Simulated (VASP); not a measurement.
Write the native input for VASP 6.6.1 that does the following.

```yaml
Task: single point
Functional: PBE
Dispersion: D3(BJ)
Potentials_or_basis: VASP PAW PBE potentials, release 64 (Ga_d, P)
Cutoff: 400 eV
k_mesh: 9 × 9 × 1
Occupations: gaussian, width 0.05 eV
Spin: no spin polarisation
Dipole_correction: yes
Further_INCAR_settings: ALGO = Normal; EDIFF = 1e-06; NBANDS = 26; NELMDL = -8
```

The structure of GaP lies in POSCAR:

```
GaP
1.0
    3.8812078748      0.0000000000      0.0000000000
   -1.9406039374      3.3612246170      0.0000000000
    0.0000000000      0.0000000000     18.2936109799
Ga P
2 2
Direct
    0.3333333333      0.6666666667      0.2676784532
    1.0000000000      0.0000000000      0.5014652924
    0.6666666667      0.3333333333      0.2459875202
    0.6666666667      0.3333333333      0.4797743595
```

This cell differs from its parent crystal: layers slid over each other.

One way to write it, as run:

INCAR

```
PREC = Accurate
ENCUT = 400
EDIFF = 1E-6
ISMEAR = 0
SIGMA = 0.05
LREAL = False
LASPH = True
NELM = 120
ALGO = Normal
ISIF = 2
LWAVE = False
LCHARG = True
LDIPOL = True
IDIPOL = 3
DIPOL = 0.5 0.5 0.374
GGA = PE
IVDW = 12
LELF = True
LVHAR = True
LVACPOTAV = True
NBANDS = 26
GGA_COMPAT = False
NELMDL = -8
```

KPOINTS

```
regular mesh
0
Gamma
  9 9 1
```

Potentials or basis: VASP PAW PBE potentials, release 64 (Ga_d, P).

The run is started by

```console
$ cat potpaw_PBE.64/Ga_d/POTCAR potpaw_PBE.64/P/POTCAR > POTCAR
$ mpirun -np 1 vasp_std > vasp.out
```

Results of the run:

```
Largest force              : 0.039 eV/Å
Band gap on the k mesh     : 0.94 eV (least direct gap 1.33 eV)
Dispersion energy per atom : -0.171 eV
```

Caveat: the cell differs from its parent crystal (layers slid over each other).

Wall time 110 s on 1 thread of Intel Xeon 8259CL, on a shared host, peak memory 0.31 GiB.
